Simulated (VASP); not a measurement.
# WS2 (R3m) in VASP: notebook, part 2 of 2

VASP 6.6.1. Earlier steps stand in the parts before.

## 4. Relaxation of cell and atoms, PBEsol

This run uses another cell than the first one, of 18.26 Å³/atom.

File INCAR:

```
SYSTEM = WS2
PREC     = Accurate       ! precision mode
ENCUT    = 500            ! plane-wave cutoff, eV
EDIFF    = 1E-7           ! SCF threshold, eV
ISMEAR   = 0              ! smearing method
SIGMA    = 0.02           ! smearing width, eV
LREAL    = .False.        ! projectors in reciprocal space
LASPH    = .True.         ! aspherical terms in the spheres
NELM     = 120            ! most SCF steps
ALGO     = Normal         ! electronic algorithm
ISIF     = 3              ! what is computed and relaxed
LWAVE    = .False.        ! write WAVECAR
LCHARG   = .False.        ! write CHGCAR
GGA      = PS             ! functional
IBRION   = 2              ! ionic algorithm
NSW      = 80             ! ionic steps
EDIFFG   = -0.015         ! ionic threshold
GGA_COMPAT= .False.      
NELMIN   = 4
```

File KPOINTS:

```
regular mesh
0
Gamma
  6 6 4
  0 0 0
```

File POSCAR:

```
WS2
1.0
    0.0000000000     -5.4512464237      0.0000000000
    4.7209178852     -2.7256232119      0.0000000000
    0.0000000000     -1.8170821412      6.3849829422
W S
3 6
Direct
    0.6659949041      0.6666666667      0.0020152877
    0.3326615708      0.3333333333      0.0020152877
    0.9993282374      1.0000000000      0.0020152877
    0.2508537503      0.6666666667      0.2474387490
    0.9175204170      0.3333333333      0.2474387490
    0.5841870837      1.0000000000      0.2474387490
    0.4144513456      0.6666666667      0.7566459633
    0.0811180122      0.3333333333      0.7566459633
    0.7477846789      0.0000000000      0.7566459633
```

Run with:

```
$ cat potpaw_PBE.64/W_sv/POTCAR potpaw_PBE.64/S/POTCAR > POTCAR
$ mpirun -np 1 vasp_std > vasp.out
```

It took 10 min on 1 thread of Intel Xeon Platinum 8259CL at 2.50GHz (Skylake/Cascade Lake), shared host; peak memory 0.43 GiB.

The run converged. Its results:

- Free energy: -75.8199 eV
- Relaxed volume: 18.27 Å³/atom
- Relaxed cell: a = 5.452 Å, b = 5.452 Å, c = 6.640 Å, α = 82.13°, β = 74.11°, γ = 60.00°
- Space group after relaxing (to 0.1 Å): R3m (No. 160)
- Energy gained by relaxing: 0.0 meV/atom
- Ionic steps: 3
- Pressure after relaxing: 0.0 GPa
- Largest force after relaxing: 0.006 eV/Å
- Band gap on the k mesh: 1.17 eV

Forces on the atoms (eV/Å):
```
W    0.000  0.000  0.000
W    0.000  0.000  0.000
W    0.000  0.000  0.000
S    0.000  0.000  0.006
S    0.000  0.000  0.006
S    0.000  0.000  0.006
S    0.000  0.000 -0.006
S    0.000  0.000 -0.006
S    0.000  0.000 -0.006
```

Final structure:
```cif
data_structure
_symmetry_space_group_name_H-M 'P 1'
_symmetry_Int_Tables_number 1
_cell_length_a 5.4521
_cell_length_b 5.4521
_cell_length_c 6.6397
_cell_angle_alpha 82.134
_cell_angle_beta 74.115
_cell_angle_gamma 60.000
_cell_volume 164.40
loop_
_atom_site_label
_atom_site_type_symbol
_atom_site_fract_x
_atom_site_fract_y
_atom_site_fract_z
_atom_site_occupancy
W1 W 0.66599 0.66667 0.00202 1
W2 W 0.33266 0.33333 0.00202 1
W3 W 0.99933 0.00000 0.00202 1
S1 S 0.25084 0.66667 0.24749 1
S2 S 0.91750 0.33333 0.24749 1
S3 S 0.58417 0.00000 0.24749 1
S4 S 0.41447 0.66667 0.75659 1
S5 S 0.08114 0.33333 0.75659 1
S6 S 0.74780 0.00000 0.75659 1
```

Levels at points of the mesh, in eV from the valence-band top:
```tsv
k point	band 36	band 37	band 38	band 39	band 40	band 41	band 42	band 43
(0.00, 0.00, 0.00)	-1.68	-1.10	-0.51	-0.51	1.43	1.43	2.44	2.44
(0.50, 0.00, 0.00)	-1.64	-1.56	-1.39	-1.39	1.36	1.36	2.29	2.29
(0.00, 0.50, 0.00)	-1.65	-1.41	-1.40	-1.40	1.17	1.17	2.32	2.32
(0.00, 0.00, 0.50)	-2.07	-0.51	-0.51	0.00	1.43	1.43	2.50	2.50
(0.50, 0.00, 0.50)	-1.77	-1.41	-1.40	-1.40	1.67	1.67	2.31	2.31
(0.00, 0.50, 0.50)	-1.64	-1.56	-1.40	-1.40	1.80	1.80	2.40	2.40
```

Caveat: the PAW data sets were made with another functional, which shifts forces and pressure a little; spin-orbit coupling is left out, which moves the levels of the heavy elements; this functional lacks dispersion, which binds layers or chains, so the pressure and a relaxed spacing across them are unreliable.

## 5. Single point, PBEsol (biaxial strain in the a-b plane: +1.5 %, then relaxed in part)

File INCAR:

```
SYSTEM = WS2
ALGO = Normal ; EDIFF = 1E-6
ENCUT = 520 ; GGA = PS
ISIF = 2 ; ISMEAR = 0
LASPH = .True. ; LCHARG = .True.
LELF = .True. ; LREAL = .False.
LVHAR = .True. ; LWAVE = .False.
NBANDS = 49 ; NELM = 100
PREC = Accurate ; SIGMA = 0.02
```

File KPOINTS:

```
k-points
0
Gamma
  12 12 2
  0 0 0
```

File POSCAR:

```
WS2
1.0
    3.1944877703      0.0000000000      0.0000000000
   -1.5972438852      2.7665075612      0.0000000000
    0.0000000000      0.0000000000     18.9318532913
W S
3 6
Direct
    0.6666666667      0.3333333333      0.3326615218
    0.3333333333      0.6666666667      0.6659948551
    0.0000000000      0.0000000000      0.9993281884
    0.3333333333      0.6666666667      0.2507873883
    0.6666666667      0.3333333333      0.0811844233
    0.0000000000      0.0000000000      0.5841207216
    0.3333333333      0.6666666667      0.4145177566
    0.6666666667      0.3333333333      0.9174540549
    0.0000000000      0.0000000000      0.7478510900
```

Run with:

```
$ cat potpaw_PBE.64/W_sv/POTCAR potpaw_PBE.64/S/POTCAR > POTCAR
$ mpirun -np 1 vasp_std > vasp.out
```

Run time: 4.3 min. Hardware: 1 thread of Intel Xeon Platinum 8259CL at 2.50GHz (Skylake/Cascade Lake), shared host; peak memory 0.4 GiB.

It converged, with:

* Free energy: -75.7594 eV
* Pressure: -2.7 GPa
* Largest force: 0.020 eV/Å
* Band gap on the k mesh: 1.04 eV

Forces in eV/Å, atoms in the order of the input:
```
W    0.000  0.000  0.000
W    0.000  0.000  0.000
W    0.000  0.000  0.000
S    0.000  0.000 -0.020
S    0.000  0.000  0.020
S    0.000  0.000 -0.020
S    0.000  0.000  0.020
S    0.000  0.000 -0.020
S    0.000  0.000  0.020
```

Stress tensor (GPa, compression positive):
```
-4.04  0.00  0.00
 0.00 -4.04  0.00
 0.00  0.00  0.12
```

Levels at points of the mesh, in eV from the valence-band top:
| k point | band 37 | band 38 | band 39 | band 40 | band 41 | band 42 |
| --- | --- | --- | --- | --- | --- | --- |
| (0.00, 0.00, 0.00) | -1.06 | -0.13 | -0.13 | 2.16 | 2.16 | 2.20 |
| (0.50, 0.00, 0.00) | -1.63 | -1.63 | -1.54 | 2.09 | 2.12 | 2.12 |
| (0.00, 0.00, 0.50) | -0.55 | -0.55 | 0.00 | 2.17 | 2.17 | 2.17 |
| (0.50, 0.00, 0.50) | -1.67 | -1.56 | -1.56 | 2.10 | 2.10 | 2.13 |

Caveat: the cell differs from its parent crystal (biaxial strain in the a-b plane: +1.5 %, then relaxed in part); the PAW data sets were made with another functional, which shifts forces and pressure a little; spin-orbit coupling is left out, which moves the levels of the heavy elements; this functional lacks dispersion, which binds layers or chains, so the pressure and a relaxed spacing across them are unreliable. A k mesh can miss the band edges.

## 6. Overview

```csv
task,cell,k mesh,cutoff (eV),gap on the mesh (eV),pressure (GPa),largest force (eV/Å)
single point,"a = 3.194, b = 3.194, c = 18.983 Å, angles 90.0, 90.0, 120.0°, 9 atoms, atomic positions A",12 × 12 × 2,520,1.07,-3.0,0.04
single point,"a = 3.242, b = 3.242, c = 18.737 Å, angles 90.0, 90.0, 120.0°, 9 atoms, atomic positions B",12 × 12 × 2,520,0.70,-5.2,0.02
relaxation of cell and atoms,"relaxed from a = 5.451, b = 5.451, c = 6.639 Å, angles 82.1, 74.1, 60.0°, 9 atoms, atomic positions C",6 × 6 × 4,500,1.17,0.0,0.01
single point,"a = 3.194, b = 3.194, c = 18.932 Å, angles 90.0, 90.0, 120.0°, 9 atoms, atomic positions B",12 × 12 × 2,520,1.04,-2.7,0.02
```

Alike in all rows: level PBEsol; potentials or basis VASP PAW PBE potentials, release 64 (W_sv, S); no spin polarisation; smearing gaussian 0.02 eV.

Caveats: the PAW data sets were made with another functional, which shifts forces and pressure a little; spin-orbit coupling is left out, which moves the levels of the heavy elements; this functional lacks dispersion, which binds layers or chains, so the pressure and a relaxed spacing across them are unreliable; the stress differs along the axes, from -8 to 0 GPa (at least some runs).

Absolute energies hang on the potentials; compare differences alone.
